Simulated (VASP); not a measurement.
# CdSe (Fm-3m) in VASP: settings compared

Aim: see how the results for CdSe move with the level of theory and the settings. Levels: HSE06, r2SCAN50. Tasks: single point.

Program: VASP 6.6.1. These are calculated values, not measurements. Logs are shortened: lines on timing, memory, paths and dates and some standing lists are left out, and cuts for length are marked.

### 1 The cell of the first run

Symmetry: Fm-3m, No. 225, cubic system. The conventional cell has a = 5.786 Å, b = 5.786 Å, c = 5.786 Å, α = 90.00°, β = 90.00°, γ = 90.00°. Cd (site symmetry m-3m) has 6 Se at 2.89 Å within 3.8 Å. Within 3.8 Å of Se (site symmetry m-3m) lie 6 Cd at 2.89 Å.

### 2 Single point, HSE06

File POSCAR:

```
CdSe
1.0
    0.0000000000      2.8929913891      2.8929913891
    2.8929913891      0.0000000000      2.8929913891
    2.8929913891      2.8929913891      0.0000000000
Cd Se
1 1
Direct
    0.0000000000      0.0000000000      0.0000000000
    0.5000000000      0.5000000000      0.5000000000
```

File INCAR.step1:

```
SYSTEM = CdSe
PREC = Accurate
ENCUT = 520
EDIFF = 1E-5
ISMEAR = -1
SIGMA = 0.05
LREAL = .FALSE.
LASPH = .TRUE.
NELM = 100
ALGO = Normal
ISIF = 2
LWAVE = .TRUE.
LCHARG = .FALSE.
NBANDS = 16
GGA = PE
```

File INCAR.step2:

```
SYSTEM = CdSe
PREC = Accurate
ENCUT = 520
EDIFF = 1E-7
ISMEAR = -1
SIGMA = 0.05
LREAL = .FALSE.
LASPH = .TRUE.
NELM = 100
ALGO = Normal
ISIF = 2
LWAVE = .FALSE.
LCHARG = .FALSE.
GGA = PE
LHFCALC = .TRUE.
HFSCREEN = 0.2079
PRECFOCK = Normal
NBANDS = 16
ISTART = 1
```

File KPOINTS:

```
Automatic mesh
0
G
  6 6 6
  0 0 0
```

Potentials or basis: VASP PAW PBE potentials, release 64 (Cd, Se).

Command:

```
cat potpaw_PBE.64/Cd/POTCAR potpaw_PBE.64/Se/POTCAR > POTCAR
cp INCAR.step1 INCAR
mpirun -np 1 vasp_std > vasp.out
cp INCAR.step2 INCAR
mpirun -np 1 vasp_std > vasp.out
```

OUTCAR:

```text
SYSTEM = CdSe
   PREC = Accurate
   ENCUT = 520
   EDIFF = 1E-7
   ISMEAR = -1
   LREAL = .FALSE.
   LASPH = .TRUE.
   NELM = 100
   ISIF = 2
   GGA = PE
   LHFCALC = .TRUE.
   HFSCREEN = 0.2079
   PRECFOCK = Normal
   ISTART = 1

 ion  position               nearest neighbor table
   1  0.000  0.000  0.000-   2 2.89   2 2.89   2 2.89   2 2.89   2 2.89   2 2.89
   2  0.500  0.500  0.500-   1 2.89   1 2.89   1 2.89   1 2.89   1 2.89   1 2.89

  LATTYP: Found a face centered cubic cell.
 ALAT       =     5.7859827782

  Lattice vectors:

 A1 = (   0.0000000000,   2.8929913891,   2.8929913891)
 A2 = (   2.8929913891,   0.0000000000,   2.8929913891)
 A3 = (   2.8929913891,   2.8929913891,   0.0000000000)

Analysis of symmetry for initial positions (statically):
=====================================================================
 Subroutine PRICEL returns:
 Original cell was already a primitive cell.

 Routine SETGRP: Setting up the symmetry group for a
 face centered cubic supercell.

 Subroutine GETGRP returns: Found 48 space group operations
 (whereof 48 operations were pure point group operations)
 out of a pool of 48 trial point group operations.

The static configuration has the point symmetry O_h .

Analysis of symmetry for dynamics (positions and initial velocities):
=====================================================================
 Subroutine PRICEL returns:
 Original cell was already a primitive cell.

 Routine SETGRP: Setting up the symmetry group for a
 face centered cubic supercell.

 Subroutine GETGRP returns: Found 48 space group operations
 (whereof 48 operations were pure point group operations)
 out of a pool of 48 trial point group operations.

The dynamic configuration has the point symmetry O_h .

 Subroutine INISYM returns: Found 48 space group operations
 (whereof 48 operations are pure point group operations),
 and found     1 'primitive' translations

----------------------------------------------------------------------------------------

                                     Primitive cell

  volume of cell :      48.4252

  direct lattice vectors                    reciprocal lattice vectors
     0.000000000  2.892991389  2.892991389    -0.172831486  0.172831486  0.172831486
[... 80 lines left out ...]
   NSW    =      0    number of steps for IOM
   IBRION =     -1    ionic relax: 0-MD 1-quasi-New 2-CG
   NFREE  =      0    steps in history (QN), initial steepest desc. (CG)
   ISIF   =      2    stress and relaxation
   ISYM   =      3    0-nonsym 1-usesym 2-fastsym
   POTIM  = 0.5000    time-step for ionic-motion
   TEBEG  =    0.0;   TEEND  =   0.0 temperature during run
   PSTRESS=    0.0 pullay stress
   NELECT =      18.0000    total number of electrons
   NUPDOWN=      -1.0000    fix difference up-down
   EMIN   =  10.00;   EMAX   =-10.00  energy-range for DOS
   EFERMI =   0.00;   METHOD = LEGACY
   ISMEAR =    -1;   SIGMA  =   0.05  broadening in eV -4-tet -1-fermi 0-gaus
   EFERMI_NEDOS =   21; number of points for ismear=-14 and -15
   IALGO  =     38    algorithm
   IMIX   =      1    mixing-type and parameters
     AMIX     =   0.40;   BMIX     =  1.00
     AMIX_MAG =   1.60;   BMIX_MAG =  1.00
  volume/ion in A,a.u.               =      24.21       163.39
  Fermi-wavevector in a.u.,A,eV,Ry     =   1.177087  2.224372 18.851329  1.385534
  Thomas-Fermi vector in A             =   2.313440
   LORBIT       =      0    0 simple, 1 ext, 2 COOP (PROOUT), +10 PAW based schemes
   GGA     = PE    functional components
   LHFCALC =     T    Hartree Fock is set to
   PRECFOCK=normal    Normal, Fast or Accurate (Low or Medium for compatibility)
   ENCUT4O =  -1.0   cutoff for four orbital integrals eV
   NKREDX  =     1    reduce k-point grid by
   NKREDY  =     1    reduce k-point grid by
   NKREDZ  =     1    reduce k-point grid by
   AEXX    =    0.2500 exact exchange contribution
   HFSCREEN=    0.2079 screening length (either q_TF or 0.3 A-1)
   HFSCREENC=   0.2079 screening length for correlation (either q_TF or 0.3 A-1)
   ENCUTFOCK=  -1.0 apply spherical cutoff to Coloumb kernel
   IVDW    =     0    specifies the selected vdW correction
   LEPSILON=     F    determine dielectric tensor
   LRPA    =     F    only Hartree local field effects (RPA)
 non-spin polarized calculation
  energy-cutoff  :      520.00
  volume of cell :       48.43
 maximum number of plane-waves:      1315
  NGX = 24; NGY = 24; NGZ = 24

 number of electron      18.0000009 magnetization

 Free energy of the ion-electron system (eV)
  ---------------------------------------------------
  ext. energy  EPLUGINS =         0.00000000
  ---------------------------------------------------
  free energy    TOTEN  =        -6.51039282 eV

  energy without entropy =       -6.50958740  energy(sigma->0) =       -6.50999011

 E-fermi :   1.7591     XC(G=0):  -8.2075

 val. band max:        1.5284659294   @ k =  -0.1667   0.1667   0.0000
 cond. band min:       1.8979976675   @ k =   0.5000   0.5000   0.0000
 fundamental gap:      0.3695317381
 Fermi energy:         1.7590793678

 k-point     1 :       0.0000    0.0000    0.0000
  band No.  band energies     occupation
      1     -12.3737      2.00000
      2      -7.6876      2.00000
      3      -7.6876      2.00000
      4      -7.6538      2.00000
      5      -7.6538      2.00000
      6      -7.6538      2.00000
[... 281 lines left out ...]
      3      -7.6969      2.00000
      4      -7.5695      2.00000
      5      -7.4856      2.00000
      6      -7.0625      2.00000
[... 8 lines left out ...]
     15      15.7334      0.00000
     16      17.6605      0.00000

------------------------ aborting loop because EDIFF is reached ----------------------------------------

  FORCE on cell =-STRESS in cart. coord.  units (eV):
  Direction    XX          YY          ZZ          XY          YZ          ZX
  --------------------------------------------------------------------------------------
  -------------------------------------------------------------------------------------
  Total       -0.8875424     -0.8875424     -0.8875424      0.0000000      0.0000000      0.0000000
  in kB      -29.3648821    -29.3648821    -29.3648821      0.0000000      0.0000000      0.0000000
  external PRESSURE =     -29.3648821 kB  Pullay stress =       0.0000000 kB

 VOLUME and BASIS-vectors are now :
 -----------------------------------------------------------------------------
  energy-cutoff  :      520.00
  volume of cell :       48.43
      direct lattice vectors                 reciprocal lattice vectors
     0.000000000  2.892991389  2.892991389    -0.172831486  0.172831486  0.172831486
     2.892991389  0.000000000  2.892991389     0.172831486 -0.172831486  0.172831486
     2.892991389  2.892991389  0.000000000     0.172831486  0.172831486 -0.172831486

 POSITION                                       TOTAL-FORCE (eV/Angst)
 -----------------------------------------------------------------------------------
      0.00000      0.00000      0.00000        -0.000000      0.000000      0.000000
      2.89299      2.89299      2.89299         0.000000     -0.000000     -0.000000
 -----------------------------------------------------------------------------------
    total drift:                               -0.000000     -0.000000     -0.000000

  FREE ENERGIE OF THE ION-ELECTRON SYSTEM (eV)
  ---------------------------------------------------
  free  energy   TOTEN  =        -6.5103928205 eV

  energy  without entropy=       -6.5095874031  energy(sigma->0) =       -6.50999011
```

Run time: 1.7 h. Hardware: 1 thread of Intel Xeon 8259CL, shared host; peak memory 0.3 GiB.

What came out:

```
Free energy            : -6.5104 eV
Pressure               : -2.9 GPa
Band gap on the k mesh : 0.37 eV (least direct gap 1.45 eV)
```

Caveat: the PAW data sets were made with another functional, which shifts forces and pressure a little.

### 3 Single point, r2SCAN50 (29.67 Å³/atom)

This run uses another cell than the first one, of 29.67 Å³/atom.

File POSCAR:

```
CdSe
1.0
    0.0000000000      3.0958774050      3.0958774050
    3.0958774050      0.0000000000      3.0958774050
    3.0958774050      3.0958774050      0.0000000000
Cd Se
1 1
Direct
    0.0000000000      0.0000000000      0.0000000000
    0.5000000000      0.5000000000      0.5000000000
```

File INCAR.step1:

```
SYSTEM = CdSe
PREC     = Accurate       ! precision mode
ENCUT    = 500            ! plane-wave cutoff, eV
EDIFF    = 1E-5           ! SCF threshold, eV
ISMEAR   = 1              ! smearing method
SIGMA    = 0.025          ! smearing width, eV
LREAL    = .FALSE.        ! projectors in reciprocal space
LASPH    = .TRUE.         ! aspherical terms in the spheres
NELM     = 300            ! most SCF steps
ALGO     = All            ! electronic algorithm
ISIF     = 2              ! what is computed and relaxed
LWAVE    = .TRUE.         ! write WAVECAR
LCHARG   = .FALSE.        ! write CHGCAR
NBANDS   = 16             ! bands
GGA      = PE             ! functional
GGA_COMPAT= .FALSE.      
ISEARCH  = 1            
KPAR     = 4
```

File INCAR.step2:

```
SYSTEM = CdSe
PREC     = Accurate       ! precision mode
ENCUT    = 500            ! plane-wave cutoff, eV
EDIFF    = 1E-6           ! SCF threshold, eV
ISMEAR   = 1              ! smearing method
SIGMA    = 0.025          ! smearing width, eV
LREAL    = .FALSE.        ! projectors in reciprocal space
LASPH    = .TRUE.         ! aspherical terms in the spheres
NELM     = 300            ! most SCF steps
ALGO     = All            ! electronic algorithm
ISIF     = 2              ! what is computed and relaxed
LWAVE    = .FALSE.        ! write WAVECAR
LCHARG   = .FALSE.        ! write CHGCAR
METAGGA  = R2SCAN         ! meta-GGA
LHFCALC  = .TRUE.         ! exact exchange
AEXX     = 0.5            ! exact-exchange fraction
LMIXTAU  = .TRUE.       
PRECFOCK = Normal       
NBANDS   = 16             ! bands
ISTART   = 1            
GGA_COMPAT= .FALSE.      
ISEARCH  = 1            
KPAR     = 4
```

File KPOINTS:

```
regular mesh
0
G
  4 4 4
  0 0 0
```

Potentials or basis: VASP PAW PBE potentials, release 64 (Cd, Se).

Command:

```
cat potpaw_PBE.64/Cd/POTCAR potpaw_PBE.64/Se/POTCAR > POTCAR
cp INCAR.step1 INCAR
mpirun -np 4 vasp_std > vasp.out
cp INCAR.step2 INCAR
mpirun -np 4 vasp_std > vasp.out
```

Wall time 8.1 min (4 MPI ranks of Intel Xeon Platinum 8488C (Sapphire Rapids), shared host); peak memory 0.18 GiB.

It converged, with:

| Quantity | Value |
| --- | --- |
| Free energy | -24.0959 eV |
| Pressure | -11.5 GPa |
| Band gap on the k mesh | 2.56 eV (least direct gap 2.81 eV) |

Levels at points of the mesh, in eV from the valence-band top:
| k point | band 7 | band 8 | band 9 | band 10 | band 11 | band 12 |
| --- | --- | --- | --- | --- | --- | --- |
| (0.00, 0.00, 0.00) | -0.26 | -0.26 | -0.25 | 2.56 | 11.92 | 11.92 |
| (0.50, 0.00, 0.00) | -4.45 | -0.03 | 0.00 | 6.25 | 8.52 | 8.75 |
| (0.50, 0.50, 0.00) | -3.37 | -1.51 | -1.51 | 2.70 | 8.77 | 12.31 |

Caveat: the k points lie up to 0.44 Å⁻¹ apart; the PAW data sets were made with another functional, which shifts forces and pressure a little. A k mesh can miss the band edges.
